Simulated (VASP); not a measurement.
# CoSn (P6/mmm) in VASP: further runs

CoSn is run at these levels: PBE; tasks: single point.

Everything below comes from runs of VASP 6.6.1. Logs are shortened: lines on timing, memory, paths and dates and some standing lists are left out, and cuts for length are marked.

## Step 1: The cell of the first run

It takes space group P6/mmm (No. 191, hexagonal). The conventional cell has a = 5.614 Å, b = 5.614 Å, c = 4.078 Å, α = 90.00°, β = 90.00°, γ = 120.00°. Within 3.4 Å of Co (site symmetry mmm) lie 6 Sn at 2.60 to 2.81 Å and 4 Co at 2.81 Å. Sn (site symmetry -6m2) has 6 Co at 2.60 Å and 3 Sn at 3.24 Å within 3.4 Å. Within 3.9 Å of Sn (site symmetry 6/mmm) lie 6 Co at 2.81 Å and 12 Sn at 3.83 Å.

## Step 2: Single point, PBE (biaxial strain in the a-b plane: +6.0 %)

Input file INCAR:

```
SYSTEM = CoSn
ALGO = Fast
EDIFF = 1E-6
ENCUT = 520
GGA = PE
ISIF = 2
ISMEAR = 0
LASPH = .TRUE.
LCHARG = .FALSE.
LREAL = .FALSE.
LWAVE = .FALSE.
NBANDS = 44
NELM = 80
PREC = Accurate
SIGMA = 0.1
```

Input file KPOINTS:

```
k-points
0
G
  12 12 8
  0 0 0
```

Input file POSCAR:

```
CoSn
1.0
    5.6143801013      0.0000000000      0.0000000000
   -2.8071900506      4.8621957942      0.0000000000
    0.0000000000      0.0000000000      4.0779973202
Co Sn
3 3
Direct
    0.0000000000      0.5000000000      0.0000000000
    0.5000000000      0.5000000000      0.0000000000
    0.5000000000      0.0000000000      0.0000000000
    0.6666666667      0.3333333333      0.5000000000
    0.3333333333      0.6666666667      0.5000000000
    0.0000000000      0.0000000000      0.0000000000
```

Potentials or basis: VASP PAW PBE potentials, release 64 (Co, Sn_d).

Started as:

```sh
$ cat potpaw_PBE.64/Co/POTCAR potpaw_PBE.64/Sn_d/POTCAR > POTCAR
$ mpirun -np 1 vasp_std > vasp.out
```

OUTCAR:

```text
SYSTEM = CoSn
   EDIFF = 1E-6
   ENCUT = 520
   GGA = PE
   ISIF = 2
   ISMEAR = 0
   LASPH = .TRUE.
   LREAL = .FALSE.
   NELM = 80
   PREC = Accurate

 ion  position               nearest neighbor table
   1  0.000  0.500  0.000-   4 2.60   5 2.60   4 2.60   5 2.60   6 2.81   6 2.81   2 2.81   2 2.81
                             3 2.81   3 2.81
   2  0.500  0.500  0.000-   4 2.60   5 2.60   4 2.60   5 2.60   3 2.81   3 2.81   1 2.81   1 2.81
                             6 2.81   6 2.81
   3  0.500  0.000  0.000-   4 2.60   5 2.60   4 2.60   5 2.60   2 2.81   2 2.81   6 2.81   6 2.81
                             1 2.81   1 2.81
   4  0.667  0.333  0.500-   3 2.60   3 2.60   1 2.60   1 2.60   2 2.60   2 2.60   5 3.24   5 3.24
                             5 3.24
   5  0.333  0.667  0.500-   3 2.60   3 2.60   1 2.60   1 2.60   2 2.60   2 2.60   4 3.24   4 3.24
                             4 3.24
   6  0.000  0.000  0.000-   1 2.81   1 2.81   3 2.81   3 2.81   2 2.81   2 2.81

  LATTYP: Found a hexagonal cell.
 ALAT       =     5.6143801013
 C/A-ratio  =     0.7263486345

  Lattice vectors:

 A1 = (   5.6143801013,   0.0000000000,   0.0000000000)
 A2 = (  -2.8071900506,   4.8621957942,   0.0000000000)
 A3 = (   0.0000000000,   0.0000000000,   4.0779973202)

Analysis of symmetry for initial positions (statically):
=====================================================================
 Subroutine PRICEL returns:
 Original cell was already a primitive cell.

 Routine SETGRP: Setting up the symmetry group for a
 hexagonal supercell.

 Subroutine GETGRP returns: Found 24 space group operations
 (whereof 24 operations were pure point group operations)
 out of a pool of 24 trial point group operations.

The static configuration has the point symmetry D_6h.

Analysis of symmetry for dynamics (positions and initial velocities):
=====================================================================
 Subroutine PRICEL returns:
 Original cell was already a primitive cell.

 Routine SETGRP: Setting up the symmetry group for a
 hexagonal supercell.

 Subroutine GETGRP returns: Found 24 space group operations
 (whereof 24 operations were pure point group operations)
 out of a pool of 24 trial point group operations.

The dynamic configuration has the point symmetry D_6h.

 Subroutine INISYM returns: Found 24 space group operations
 (whereof 24 operations are pure point group operations),
 and found     1 'primitive' translations

----------------------------------------------------------------------------------------

                                     Primitive cell

  volume of cell :     111.3220

  direct lattice vectors                    reciprocal lattice vectors
     5.614380101  0.000000000  0.000000000     0.178114054  0.102834197  0.000000000
    -2.807190051  4.862195794  0.000000000     0.000000000  0.205668394  0.000000000
     0.000000000  0.000000000  4.077997320     0.000000000  0.000000000  0.245218405

  length of vectors
     5.614380101  5.614380101  4.077997320     0.205668394  0.205668394  0.245218405

  position of ions in fractional coordinates (direct lattice)
     0.000000000  0.500000000  0.000000000
     0.500000000  0.500000000  0.000000000
     0.500000000  0.000000000  0.000000000
     0.666666667  0.333333333  0.500000000
     0.333333333  0.666666667  0.500000000
     0.000000000  0.000000000  0.000000000

  ion indices of the primitive-cell ions
   primitive index   ion index
                 1           1
                 2           2
                 3           3
                 4           4
                 5           5
                 6           6

----------------------------------------------------------------------------------------

 KPOINTS: k-points

Automatic generation of k-mesh.
 Grid dimensions read from file:
 generate k-points for:   12   12    8

 Generating k-lattice:

  Cartesian coordinates                     Fractional coordinates (reciprocal lattice)
     0.014842838  0.008569516  0.000000000     0.083333333 -0.000000000  0.000000000
     0.000000000  0.017139033  0.000000000     0.000000000  0.083333333  0.000000000
     0.000000000  0.000000000  0.030652301     0.000000000  0.000000000  0.125000000

  Length of vectors
     0.017139033  0.017139033  0.030652301

  Shift w.r.t. Gamma in fractional coordinates (k-lattice)
     0.000000000  0.000000000  0.000000000

 Subroutine IBZKPT returns following result:
 ===========================================

 Found     95 irreducible k-points:

 Following reciprocal coordinates:
            Coordinates               Weight
  0.000000  0.000000  0.000000      1.000000
  0.083333  0.000000  0.000000      6.000000
  0.166667  0.000000  0.000000      6.000000
  0.250000  0.000000  0.000000      6.000000
  0.333333 -0.000000  0.000000      6.000000
  0.416667 -0.000000  0.000000      6.000000
[... 16 lines left out ...]
  0.250000  0.000000  0.125000     12.000000
  0.333333 -0.000000  0.125000     12.000000
 [... further k-points ...]
   k-points           NKPTS =     95   k-points in BZ     NKDIM =     95   number of bands    NBANDS=     44
   number of dos      NEDOS =    301   number of ions     NIONS =      6
   total plane-waves  NPLWV =  52920
   dimension x,y,z NGX =    42 NGY =   42 NGZ =   30
   dimension x,y,z NGXF=    84 NGYF=   84 NGZF=   60
   ions per type =               3   3
   NGX,Y,Z   is equivalent  to a cutoff of  12.44, 12.44, 12.23 a.u.
   NGXF,Y,Z  is equivalent  to a cutoff of  24.87, 24.87, 24.46 a.u.
 SYSTEM =  CoSn
   PREC   = accura    normal or accurate (medium, high low for compatibility)
   ISTART =      0    job   : 0-new  1-cont  2-samecut
   ICHARG =      2    charge: 1-file 2-atom 10-const
   ISPIN  =      1    spin polarized calculation?
   LNONCOLLINEAR =      F non collinear calculations
   LSORBIT =      F    spin-orbit coupling
   LASPH  =      T    aspherical Exc in radial PAW
   ENCUT  =  520.0 eV  38.22 Ry    6.18 a.u.  10.44 10.44  7.58*2*pi/ulx,y,z
   NELM   =     80;   NELMIN=  2; NELMDL= -5     # of ELM steps
   EDIFF  = 0.1E-05   stopping-criterion for ELM
   LREAL  =      F    real-space projection
   EDIFFG = 0.1E-04   stopping-criterion for IOM
   NSW    =      0    number of steps for IOM
   IBRION =     -1    ionic relax: 0-MD 1-quasi-New 2-CG
   NFREE  =      0    steps in history (QN), initial steepest desc. (CG)
   ISIF   =      2    stress and relaxation
   ISYM   =      2    0-nonsym 1-usesym 2-fastsym
   POTIM  = 0.5000    time-step for ionic-motion
   TEBEG  =    0.0;   TEEND  =   0.0 temperature during run
   PSTRESS=    0.0 pullay stress
   NELECT =      69.0000    total number of electrons
   NUPDOWN=      -1.0000    fix difference up-down
   EMIN   =  10.00;   EMAX   =-10.00  energy-range for DOS
   EFERMI =   0.00;   METHOD = LEGACY
   ISMEAR =     0;   SIGMA  =   0.10  broadening in eV -4-tet -1-fermi 0-gaus
   EFERMI_NEDOS =   21; number of points for ismear=-14 and -15
   IALGO  =     68    algorithm
   IMIX   =      4    mixing-type and parameters
     AMIX     =   0.40;   BMIX     =  1.00
     AMIX_MAG =   1.60;   BMIX_MAG =  1.00
  volume/ion in A,a.u.               =      18.55       125.21
  Fermi-wavevector in a.u.,A,eV,Ry     =   1.395824  2.637726 26.508583  1.948326
  Thomas-Fermi vector in A             =   2.519239
   LORBIT       =      0    0 simple, 1 ext, 2 COOP (PROOUT), +10 PAW based schemes
   GGA     = PE    functional components
   LHFCALC =     F    Hartree Fock is set to
   AEXX    =    0.0000 exact exchange contribution
   IVDW    =     0    specifies the selected vdW correction
   LEPSILON=     F    determine dielectric tensor
   LRPA    =     F    only Hartree local field effects (RPA)
 non-spin polarized calculation
 RMM-DIIS sequential band-by-band and
 Gauss-broadening in eV      SIGMA  =   0.10
  energy-cutoff  :      520.00
  volume of cell :      111.32
 maximum number of plane-waves:      3024
 NGX is ok and might be reduce to    42
   NGX = 21   NGY = 21   NGZ = 15

 number of electron      68.9999979 magnetization

 Free energy of the ion-electron system (eV)
  ---------------------------------------------------
  ext. energy  EPLUGINS =         0.00000000
  ---------------------------------------------------
  free energy    TOTEN  =       -32.71699721 eV

  energy without entropy =      -32.70435806  energy(sigma->0) =      -32.71067764

 E-fermi :   8.7176     XC(G=0): -11.2983

 val. band max:        8.7106980598   @ k =   0.5000   0.0000   0.3750
 cond. band min:       8.7298342305   @ k =   0.0833   0.0833   0.3750
 fundamental gap:      0.0191361707
 Fermi energy:         8.7176156743

 k-point     1 :       0.0000    0.0000    0.0000
  band No.  band energies     occupation
      1     -12.9018      2.00000
      2     -12.8044      2.00000
      3     -12.8044      2.00000
      4     -12.6410      2.00000
      5     -12.6410      2.00000
      6     -12.5197      2.00000
[... 36 lines left out ...]
     43      14.8132      0.00000
     44      15.5782      0.00000

 k-point     2 :       0.0833    0.0000    0.0000
  band No.  band energies     occupation
      1     -12.9016      2.00000
      2     -12.8044      2.00000
      3     -12.8043      2.00000
      4     -12.6409      2.00000
      5     -12.6408      2.00000
      6     -12.5231      2.00000
[... 36 lines left out ...]
     43      14.6087      0.00000
     44      14.7160      0.00000

 k-point     3 :       0.1667    0.0000    0.0000
  band No.  band energies     occupation
      1     -12.9012      2.00000
      2     -12.8046      2.00000
      3     -12.8041      2.00000
      4     -12.6408      2.00000
      5     -12.6402      2.00000
      6     -12.5311      2.00000
[... 976 lines left out ...]
     43      13.6273      0.00000
     44      14.9480      0.00000

 k-point    24 :       0.3333   -0.0000    0.1250
  band No.  band energies     occupation
      1     -12.8970      2.00000
      2     -12.8058      2.00000
      3     -12.8044      2.00000
      4     -12.6408      2.00000
      5     -12.6387      2.00000
      6     -12.5469      2.00000
[... 36 lines left out ...]
     43      13.8936      0.00000
     44      14.7253      0.00000

 [... further k-points ...]

------------------------ aborting loop because EDIFF is reached ----------------------------------------

  FORCE on cell =-STRESS in cart. coord.  units (eV):
  Direction    XX          YY          ZZ          XY          YZ          ZX
  --------------------------------------------------------------------------------------
  -------------------------------------------------------------------------------------
  Total       -8.2171988     -8.2171988      1.0505751     -0.0000000      0.0000000     -0.0000000
  in kB     -118.2641697   -118.2641697     15.1201641     -0.0000000      0.0000000     -0.0000000
  external PRESSURE =     -73.8027251 kB  Pullay stress =       0.0000000 kB

 VOLUME and BASIS-vectors are now :
 -----------------------------------------------------------------------------
  energy-cutoff  :      520.00
  volume of cell :      111.32
      direct lattice vectors                 reciprocal lattice vectors
     5.614380101  0.000000000  0.000000000     0.178114054  0.102834197  0.000000000
    -2.807190051  4.862195794  0.000000000     0.000000000  0.205668394  0.000000000
     0.000000000  0.000000000  4.077997320     0.000000000  0.000000000  0.245218405

 POSITION                                       TOTAL-FORCE (eV/Angst)
 -----------------------------------------------------------------------------------
     -1.40360      2.43110      0.00000        -0.000000      0.000000      0.000000
      1.40360      2.43110      0.00000        -0.000000      0.000000      0.000000
      2.80719      0.00000      0.00000         0.000000      0.000000      0.000000
      2.80719      1.62073      2.03900        -0.000000      0.000000      0.000000
     -0.00000      3.24146      2.03900         0.000000     -0.000000     -0.000000
      0.00000      0.00000      0.00000        -0.000000      0.000000      0.000000
 -----------------------------------------------------------------------------------
    total drift:                                0.000000      0.000000     -0.000000

  FREE ENERGIE OF THE ION-ELECTRON SYSTEM (eV)
  ---------------------------------------------------
  free  energy   TOTEN  =       -32.7169972085 eV

  energy  without entropy=      -32.7043580649  energy(sigma->0) =      -32.71067764
```

It took 4.9 min on 1 thread of Intel Xeon 6975P-C (Granite Rapids), shared host; peak memory 0.48 GiB.

What came out:

* Free energy: -32.7170 eV
* Pressure: -7.4 GPa
* Band gap on the k mesh: zero (an odd number of electrons rules out a gap without spin polarisation)

Stress tensor (GPa, compression positive):
```
-11.83   0.00   0.00
  0.00 -11.83   0.00
  0.00   0.00   1.51
```

Levels at points of the mesh, in eV from the Fermi level:
| k point | band 32 | band 33 | band 34 | band 35 | band 36 | band 37 |
| --- | --- | --- | --- | --- | --- | --- |
| (0.00, 0.00, 0.00) | -0.58 | -0.58 | -0.50 | 0.14 | 0.14 | 1.04 |
| (0.50, 0.00, 0.00) | -0.60 | -0.56 | 0.36 | 1.14 | 1.34 | 2.06 |
| (0.00, 0.00, 0.50) | -0.70 | -0.70 | -0.58 | -0.55 | -0.55 | -0.46 |
| (0.50, 0.00, 0.50) | -0.65 | -0.64 | -0.56 | -0.38 | -0.34 | 0.23 |

Caveat: the cell differs from its parent crystal (biaxial strain in the a-b plane: +6.0 %); the stress differs along the axes, from -12 to 2 GPa; spin-orbit coupling is left out, which moves the levels of the heavy elements; the run has no spin polarisation. Spin polarisation is off, so any magnetic state and its effect on volume and gap are missing.

## Step 3: Single point, PBE (biaxial strain in the a-b plane: +6.0 %, then relaxed in part)

Input file INCAR:

```
PREC = Accurate
ENCUT = 520
EDIFF = 1E-6
ISMEAR = 0
SIGMA = 0.1
LREAL = False
LASPH = True
NELM = 100
ALGO = Fast
ISIF = 2
LWAVE = False
LCHARG = True
GGA = PE
LELF = True
LVHAR = True
NBANDS = 44
```

Input file KPOINTS:

```
regular mesh
0
Gamma
  12 12 8
```

POSCAR, as its differences from that of step 2:

```diff
@@ -4,3 +4,3 @@
    -2.8071900506      4.8621957942      0.0000000000
-    0.0000000000      0.0000000000      4.0779973202
+    0.0000000000      0.0000000000      4.1088851898
 Co Sn
```

Potentials or basis: VASP PAW PBE potentials, release 64 (Co, Sn_d).

Started as:

```sh
$ cat potpaw_PBE.64/Co/POTCAR potpaw_PBE.64/Sn_d/POTCAR > POTCAR
$ mpirun -np 1 vasp_std > vasp.out
```

It took 5.3 min on 1 thread of Intel Xeon 6975P-C (Granite Rapids), shared host; peak memory 0.49 GiB.

The run converged. Its results:

```
Free energy            : -32.7208 eV
Pressure               : -8.2 GPa
Band gap on the k mesh : zero (an odd number of electrons rules out a gap without spin polarisation)
```

Stress tensor (GPa, compression positive):
```
-12.19   0.00   0.00
  0.00 -12.19   0.00
  0.00   0.00  -0.13
```

Levels at points of the mesh, in eV from the Fermi level:
| k point | band 31 | band 32 | band 33 | band 34 | band 35 | band 36 | band 37 | band 38 |
| --- | --- | --- | --- | --- | --- | --- | --- | --- |
| (0.00, 0.00, 0.00) | -0.57 | -0.56 | -0.56 | -0.49 | 0.16 | 0.16 | 1.04 | 1.04 |
| (0.50, 0.00, 0.00) | -0.72 | -0.57 | -0.55 | 0.38 | 1.14 | 1.29 | 2.00 | 2.20 |
| (0.00, 0.00, 0.50) | -0.83 | -0.67 | -0.67 | -0.56 | -0.53 | -0.53 | -0.42 | 0.16 |
| (0.50, 0.00, 0.50) | -0.84 | -0.65 | -0.62 | -0.54 | -0.38 | -0.33 | 0.25 | 0.79 |

Caveat: the cell differs from its parent crystal (biaxial strain in the a-b plane: +6.0 %, then relaxed in part); the stress differs along the axes, from -12 to -0 GPa; spin-orbit coupling is left out, which moves the levels of the heavy elements; the run has no spin polarisation. Spin polarisation is off, so any magnetic state and its effect on volume and gap are missing.

(Continued in part 2 of 3.)

The gap in the log of VASP goes by the Fermi energy; the results here count the filled bands.